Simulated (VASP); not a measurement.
# AgI (F-43m) in VASP: notebook

AgI is run at these levels: LDA, PBE, LAK; tasks: single point.

Program: VASP 6.6.1. These are calculated values, not measurements. Logs are shortened: lines on timing, memory, paths and dates and some standing lists are left out, and cuts for length are marked.

**1. The cell of the first run**

The structure is cubic, space group F-43m (No. 216). Conventional cell: a = 6.600 Å, b = 6.600 Å, c = 6.600 Å, α = 90.00°, β = 90.00°, γ = 90.00°. Within 3.8 Å of I (site symmetry -43m) lie 4 Ag at 2.86 Å. Within 3.8 Å of Ag (site symmetry -43m) lie 4 I at 2.86 Å.

**2. Single point, LDA**

INCAR

```
SYSTEM = AgI
  PREC = Accurate
  ENCUT = 500
  EDIFF = 1E-6
  ISMEAR = -1
  SIGMA = 0.05
  LREAL = .FALSE.
  LASPH = .TRUE.
  NELM = 120
  ALGO = Normal
  ISIF = 2
  LWAVE = .FALSE.
  LCHARG = .FALSE.
  NBANDS = 16
  GGA_COMPAT = .FALSE.
```

KPOINTS

```
Automatic mesh
0
G
  7 7 7
  0 0 0
```

POSCAR

```
AgI
1.0
    0.0000000000      3.2999768998      3.2999768998
    3.2999768998      0.0000000000      3.2999768998
    3.2999768998      3.2999768998      0.0000000000
I Ag
1 1
Direct
    0.7500000000      0.7500000000      0.7500000000
    0.0000000000      0.0000000000      0.0000000000
```

Potentials or basis: VASP PAW LDA potentials, release 64 (I, Ag).

Run with:

```sh
cat potpaw_LDA.64/I/POTCAR potpaw_LDA.64/Ag/POTCAR > POTCAR
mpirun -np 1 vasp_std > vasp.out
```

OUTCAR:

```text
SYSTEM = AgI
   PREC = Accurate
   ENCUT = 500
   EDIFF = 1E-6
   ISMEAR = -1
   LREAL = .FALSE.
   LASPH = .TRUE.
   NELM = 120
   ISIF = 2

 ion  position               nearest neighbor table
   1  0.750  0.750  0.750-   2 2.86   2 2.86   2 2.86   2 2.86
   2  0.000  0.000  0.000-   1 2.86   1 2.86   1 2.86   1 2.86

  LATTYP: Found a face centered cubic cell.
 ALAT       =     6.5999537996

  Lattice vectors:

 A1 = (   0.0000000000,   3.2999768998,   3.2999768998)
 A2 = (   3.2999768998,   0.0000000000,   3.2999768998)
 A3 = (   3.2999768998,   3.2999768998,   0.0000000000)

Analysis of symmetry for initial positions (statically):
=====================================================================
 Subroutine PRICEL returns:
 Original cell was already a primitive cell.

 Routine SETGRP: Setting up the symmetry group for a
 face centered cubic supercell.

 Subroutine GETGRP returns: Found 24 space group operations
 (whereof 24 operations were pure point group operations)
 out of a pool of 48 trial point group operations.

The static configuration has the point symmetry T_d .

Analysis of symmetry for dynamics (positions and initial velocities):
=====================================================================
 Subroutine PRICEL returns:
 Original cell was already a primitive cell.

 Routine SETGRP: Setting up the symmetry group for a
 face centered cubic supercell.

 Subroutine GETGRP returns: Found 24 space group operations
 (whereof 24 operations were pure point group operations)
 out of a pool of 48 trial point group operations.

The dynamic configuration has the point symmetry T_d .

 Subroutine INISYM returns: Found 24 space group operations
 (whereof 24 operations are pure point group operations),
 and found     1 'primitive' translations

----------------------------------------------------------------------------------------

                                     Primitive cell

  volume of cell :      71.8725

  direct lattice vectors                    reciprocal lattice vectors
     0.000000000  3.299976900  3.299976900    -0.151516212  0.151516212  0.151516212
     3.299976900  0.000000000  3.299976900     0.151516212 -0.151516212  0.151516212
     3.299976900  3.299976900  0.000000000     0.151516212  0.151516212 -0.151516212

  length of vectors
     4.666872087  4.666872087  4.666872087     0.262433778  0.262433778  0.262433778

  position of ions in fractional coordinates (direct lattice)
     0.750000000  0.750000000  0.750000000
     0.000000000  0.000000000  0.000000000

  ion indices of the primitive-cell ions
   primitive index   ion index
                 1           1
                 2           2

----------------------------------------------------------------------------------------

 KPOINTS: Automatic mesh

Automatic generation of k-mesh.
 Grid dimensions read from file:
 generate k-points for:    7    7    7

 Generating k-lattice:

  Cartesian coordinates                     Fractional coordinates (reciprocal lattice)
    -0.021645173  0.021645173  0.021645173     0.142857143  0.000000000  0.000000000
     0.021645173 -0.021645173  0.021645173     0.000000000  0.142857143  0.000000000
     0.021645173  0.021645173 -0.021645173     0.000000000  0.000000000  0.142857143

  Length of vectors
     0.037490540  0.037490540  0.037490540

  Shift w.r.t. Gamma in fractional coordinates (k-lattice)
     0.000000000  0.000000000  0.000000000

 Subroutine IBZKPT returns following result:
 ===========================================

 Found     20 irreducible k-points:

 Following reciprocal coordinates:
            Coordinates               Weight
  0.000000  0.000000  0.000000      1.000000
  0.142857  0.000000  0.000000      8.000000
  0.285714  0.000000  0.000000      8.000000
  0.428571  0.000000  0.000000      8.000000
  0.142857  0.142857  0.000000      6.000000
  0.285714  0.142857  0.000000     24.000000
[... 12 lines left out ...]
 -0.428571  0.428571  0.142857     24.000000
 -0.285714  0.428571  0.142857     24.000000
   k-points           NKPTS =     20   k-points in BZ     NKDIM =     20   number of bands    NBANDS=     16
   number of dos      NEDOS =    301   number of ions     NIONS =      2
   total plane-waves  NPLWV =  46656
   dimension x,y,z NGX =    36 NGY =   36 NGZ =   36
   dimension x,y,z NGXF=    72 NGYF=   72 NGZF=   72
   ions per type =               1   1
   NGX,Y,Z   is equivalent  to a cutoff of  12.82, 12.82, 12.82 a.u.
   NGXF,Y,Z  is equivalent  to a cutoff of  25.65, 25.65, 25.65 a.u.
 SYSTEM =  AgI
   PREC   = accura    normal or accurate (medium, high low for compatibility)
   ISTART =      0    job   : 0-new  1-cont  2-samecut
   ICHARG =      2    charge: 1-file 2-atom 10-const
   ISPIN  =      1    spin polarized calculation?
   LNONCOLLINEAR =      F non collinear calculations
   LSORBIT =      F    spin-orbit coupling
   LASPH  =      T    aspherical Exc in radial PAW
   ENCUT  =  500.0 eV  36.75 Ry    6.06 a.u.   8.51  8.51  8.51*2*pi/ulx,y,z
   NELM   =    120;   NELMIN=  2; NELMDL= -5     # of ELM steps
   EDIFF  = 0.1E-05   stopping-criterion for ELM
   LREAL  =      F    real-space projection
   EDIFFG = 0.1E-04   stopping-criterion for IOM
   NSW    =      0    number of steps for IOM
   IBRION =     -1    ionic relax: 0-MD 1-quasi-New 2-CG
   NFREE  =      0    steps in history (QN), initial steepest desc. (CG)
   ISIF   =      2    stress and relaxation
   ISYM   =      2    0-nonsym 1-usesym 2-fastsym
   POTIM  = 0.5000    time-step for ionic-motion
   TEBEG  =    0.0;   TEEND  =   0.0 temperature during run
   PSTRESS=    0.0 pullay stress
   NELECT =      18.0000    total number of electrons
   NUPDOWN=      -1.0000    fix difference up-down
   EMIN   =  10.00;   EMAX   =-10.00  energy-range for DOS
   EFERMI =   0.00;   METHOD = LEGACY
   ISMEAR =    -1;   SIGMA  =   0.05  broadening in eV -4-tet -1-fermi 0-gaus
   EFERMI_NEDOS =   21; number of points for ismear=-14 and -15
   IALGO  =     38    algorithm
   IMIX   =      4    mixing-type and parameters
     AMIX     =   0.40;   BMIX     =  1.00
     AMIX_MAG =   1.60;   BMIX_MAG =  1.00
  volume/ion in A,a.u.               =      35.94       242.51
  Fermi-wavevector in a.u.,A,eV,Ry     =   1.031917  1.950040 14.488201  1.064853
  Thomas-Fermi vector in A             =   2.166089
   LORBIT       =      0    0 simple, 1 ext, 2 COOP (PROOUT), +10 PAW based schemes
   GGA     = CA    functional components
   LHFCALC =     F    Hartree Fock is set to
   AEXX    =    0.0000 exact exchange contribution
   IVDW    =     0    specifies the selected vdW correction
   LEPSILON=     F    determine dielectric tensor
   LRPA    =     F    only Hartree local field effects (RPA)
 non-spin polarized calculation
  energy-cutoff  :      500.00
  volume of cell :       71.87
 maximum number of plane-waves:      1841
 NGX is ok and might be reduce to    36
   NGX = 17   NGY = 17   NGZ = 17

 number of electron      18.0000003 magnetization

 Free energy of the ion-electron system (eV)
  ---------------------------------------------------
  ext. energy  EPLUGINS =         0.00000000
  ---------------------------------------------------
  free energy    TOTEN  =        -6.02541229 eV

  energy without entropy =       -6.02541201  energy(sigma->0) =       -6.02541215

 E-fermi :   2.9574     XC(G=0):  -8.6411

 val. band max:        2.3757061671   @ k =   0.0000   0.0000   0.0000
 cond. band min:       3.4649692667   @ k =   0.0000   0.0000   0.0000
 fundamental gap:      1.0892630996
 Fermi energy:         2.9573573859

 k-point     1 :       0.0000    0.0000    0.0000
  band No.  band energies     occupation
      1     -10.2230      2.00000
      2      -1.6009      2.00000
      3      -1.6009      2.00000
      4      -1.6009      2.00000
      5      -0.5437      2.00000
      6      -0.5437      2.00000
[... 8 lines left out ...]
     15      12.3677      0.00000
     16      12.3677      0.00000

 k-point     2 :       0.1429    0.0000    0.0000
  band No.  band energies     occupation
      1     -10.1767      2.00000
      2      -1.6277      2.00000
      3      -1.5685      2.00000
      4      -1.5685      2.00000
      5      -0.5477      2.00000
      6      -0.5477      2.00000
[... 8 lines left out ...]
     15      11.6742      0.00000
     16      11.7194      0.00000

 k-point     3 :       0.2857    0.0000    0.0000
  band No.  band energies     occupation
      1     -10.0695      2.00000
      2      -1.6386      2.00000
      3      -1.4985      2.00000
      4      -1.4985      2.00000
      5      -0.5435      2.00000
      6      -0.5435      2.00000
[... 8 lines left out ...]
     15      11.6421      0.00000
     16      11.6421      0.00000

 k-point     4 :       0.4286    0.0000    0.0000
  band No.  band energies     occupation
      1      -9.9799      2.00000
      2      -1.5488      2.00000
      3      -1.4471      2.00000
      4      -1.4471      2.00000
      5      -0.5220      2.00000
      6      -0.5220      2.00000
[... 8 lines left out ...]
     15      12.6830      0.00000
     16      12.6830      0.00000
[... 248 lines left out ...]
 k-point    18 :      -0.4286    0.2857    0.1429
  band No.  band energies     occupation
      1      -9.9252      2.00000
      2      -1.5445      2.00000
      3      -1.4092      2.00000
      4      -1.2513      2.00000
      5      -0.5563      2.00000
      6      -0.5160      2.00000
[... 8 lines left out ...]
     15      12.7660      0.00000
     16      13.8005      0.00000

 k-point    19 :      -0.4286    0.4286    0.1429
  band No.  band energies     occupation
      1      -9.8962      2.00000
      2      -1.7126      2.00000
      3      -1.2523      2.00000
      4      -1.1579      2.00000
      5      -0.5178      2.00000
      6      -0.4581      2.00000
[... 8 lines left out ...]
     15      13.4381      0.00000
     16      13.8805      0.00000

 k-point    20 :      -0.2857    0.4286    0.1429
  band No.  band energies     occupation
      1      -9.8884      2.00000
      2      -1.5592      2.00000
      3      -1.3264      2.00000
      4      -1.1330      2.00000
      5      -0.6031      2.00000
      6      -0.4273      2.00000
[... 8 lines left out ...]
     15      12.8992      0.00000
     16      14.4875      0.00000

------------------------ aborting loop because EDIFF is reached ----------------------------------------

  FORCE on cell =-STRESS in cart. coord.  units (eV):
  Direction    XX          YY          ZZ          XY          YZ          ZX
  --------------------------------------------------------------------------------------
  -------------------------------------------------------------------------------------
  Total       -1.5817094     -1.5817094     -1.5817094      0.0000000      0.0000000      0.0000000
  in kB      -35.2593718    -35.2593718    -35.2593718      0.0000000      0.0000000      0.0000000
  external PRESSURE =     -35.2593718 kB  Pullay stress =       0.0000000 kB

 VOLUME and BASIS-vectors are now :
 -----------------------------------------------------------------------------
  energy-cutoff  :      500.00
  volume of cell :       71.87
      direct lattice vectors                 reciprocal lattice vectors
     0.000000000  3.299976900  3.299976900    -0.151516212  0.151516212  0.151516212
     3.299976900  0.000000000  3.299976900     0.151516212 -0.151516212  0.151516212
     3.299976900  3.299976900  0.000000000     0.151516212  0.151516212 -0.151516212

 POSITION                                       TOTAL-FORCE (eV/Angst)
 -----------------------------------------------------------------------------------
      4.94997      4.94997      4.94997        -0.000000     -0.000000     -0.000000
      0.00000      0.00000      0.00000         0.000000      0.000000      0.000000
 -----------------------------------------------------------------------------------
    total drift:                                0.000000      0.000000     -0.000000

  FREE ENERGIE OF THE ION-ELECTRON SYSTEM (eV)
  ---------------------------------------------------
  free  energy   TOTEN  =        -6.0254122940 eV

  energy  without entropy=       -6.0254120133  energy(sigma->0) =       -6.02541215
```

Run time: 31 s. Hardware: 1 thread of Intel Xeon 8259CL, shared host; peak memory 0.18 GiB.

Results:

* Free energy: -6.0254 eV
* Pressure: -3.5 GPa
* Band gap on the k mesh: 1.09 eV

Caveat: the cell stands under tension; spin-orbit coupling is left out, which moves the levels of the heavy elements.

**3. Single point, PBE**

This run uses another cell than the first one, of 35.26 Å³/atom.

INCAR

```
PREC = Accurate
ENCUT = 500
EDIFF = 1E-6
ISMEAR = -1
SIGMA = 0.05
LREAL = F
LASPH = T
NELM = 120
ALGO = Normal
ISIF = 2
LWAVE = F
LCHARG = F
GGA = PE
NBANDS = 16
GGA_COMPAT = F
```

KPOINTS

```
regular mesh
0
Gamma
  7 7 7
```

POSCAR

```
AgI
1.0
    0.0000000000      3.2790904105      3.2790904105
    3.2790904105      0.0000000000      3.2790904105
    3.2790904105      3.2790904105      0.0000000000
I Ag
1 1
Direct
    0.7500000000      0.7500000000      0.7500000000
    0.0000000000      0.0000000000      0.0000000000
```

Potentials or basis: VASP PAW PBE potentials, release 64 (I, Ag).

Run with:

```sh
cat potpaw_PBE.64/I/POTCAR potpaw_PBE.64/Ag/POTCAR > POTCAR
mpirun -np 1 vasp_std > vasp.out
```

It took 45 s on 1 thread of Intel Xeon 8259CL, shared host; peak memory 0.21 GiB.

Results (log left out):

```yaml
Free_energy: -4.7862 eV
Pressure: 0.9 GPa
Band_gap_on_the_k_mesh: 1.34 eV
```

Levels at points of the mesh, in eV from the valence-band top:
```
           k point  band 6  band 7  band 8  band 9  band 10  band 11  band 12  band 13
(0.00, 0.00, 0.00)   -2.95    0.00    0.00    0.00     1.34     5.80     5.80     5.80
```

Caveat: spin-orbit coupling is left out, which moves the levels of the heavy elements. A hybrid or GW would open this gap; PBE tends to underestimate it.

**4. Single point, LAK**

This run uses another cell than the first one, of 33.90 Å³/atom.

INCAR

```
SYSTEM = AgI
METAGGA = LAK
ISMEAR = 0
SIGMA = 0.03
LWAVE = .FALSE.
LCHARG = .FALSE.
ISIF = 2
PREC = Accurate
LASPH = .TRUE.
LREAL = .FALSE.
ALGO = Normal
EDIFF = 1E-6
NELM = 120
GGA_COMPAT = .FALSE.
ENCUT = 650
EFERMI = MIDGAP
LMIXTAU = .TRUE.
```

KPOINTS

```
Automatic mesh
0
Gamma
  12 12 12
  0 0 0
```

POSCAR

```
AgI
1.0
    0.0000000000      3.2365000000      3.2365000000
    3.2365000000      0.0000000000      3.2365000000
    3.2365000000      3.2365000000      0.0000000000
I Ag
1 1
Direct
    0.7500000000      0.7500000000      0.7500000000
    0.0000000000      0.0000000000      0.0000000000
```

Run with:

```sh
cat potpaw_PBE.64/I/POTCAR potpaw_PBE.64/Ag/POTCAR > POTCAR
mpirun -np 1 vasp_std > vasp.out
```

It took 3.9 min on 1 thread of Intel Xeon 6975P-C (Granite Rapids), shared host; peak memory 0.33 GiB.

It converged, with:

```yaml
Free_energy: 60.0249 eV
Pressure: 4.1 GPa
Band_gap_on_the_k_mesh: 1.93 eV
```

Levels at points of the mesh, in eV from the valence-band top:
```
           k point  band 6  band 7  band 8  band 9  band 10  band 11  band 12  band 13
(0.00, 0.00, 0.00)   -3.17    0.00    0.00    0.00     1.93     6.30     6.30     6.30
(0.50, 0.00, 0.00)   -3.14   -3.02   -0.75   -0.75     3.34     6.68     6.68     7.45
(0.50, 0.50, 0.00)   -3.04   -2.63   -1.86   -1.86     3.83     4.30     9.00    10.46
```

Caveat: the cell stands under pressure; the PAW data sets were made with another functional, which shifts forces and pressure a little; spin-orbit coupling is left out, which moves the levels of the heavy elements.

**5. Summary**

| level | potentials or basis | cell | k mesh | cutoff (eV) | smearing | dipole correction | tolerance level | purpose | gap on the mesh (eV) | pressure (GPa) |
| --- | --- | --- | --- | --- | --- | --- | --- | --- | --- | --- |
| LDA | VASP PAW LDA potentials, release 64 (I, Ag) | a = 4.667 Å, angles 60.0°, 2 atoms | 7 × 7 × 7 | 500 | fermi-dirac 0.05 eV | no | - | - | 1.09 | -3.5 |
| PBE | VASP PAW PBE potentials, release 64 (I, Ag) | a = 4.637 Å, angles 60.0°, 2 atoms | 7 × 7 × 7 | 500 | fermi-dirac 0.05 eV | no | - | - | 1.34 | 0.9 |
| LAK | VASP PAW PBE potentials, release 64 (I, Ag) | a = 4.577 Å, angles 60.0°, 2 atoms | 12 × 12 × 12 | 650 | gaussian 0.03 eV | - | tight | levels | 1.93 | 4.1 |

Alike in all rows: task single point; no spin polarisation.

Caveats: spin-orbit coupling is left out, which moves the levels of the heavy elements; the cell stands under tension (at least some runs); the cell stands under pressure (at least some runs); the PAW data sets were made with another functional, which shifts forces and pressure a little (at least some runs).

Total energies depend on the potentials used, so only differences within one code and one set of settings carry meaning.
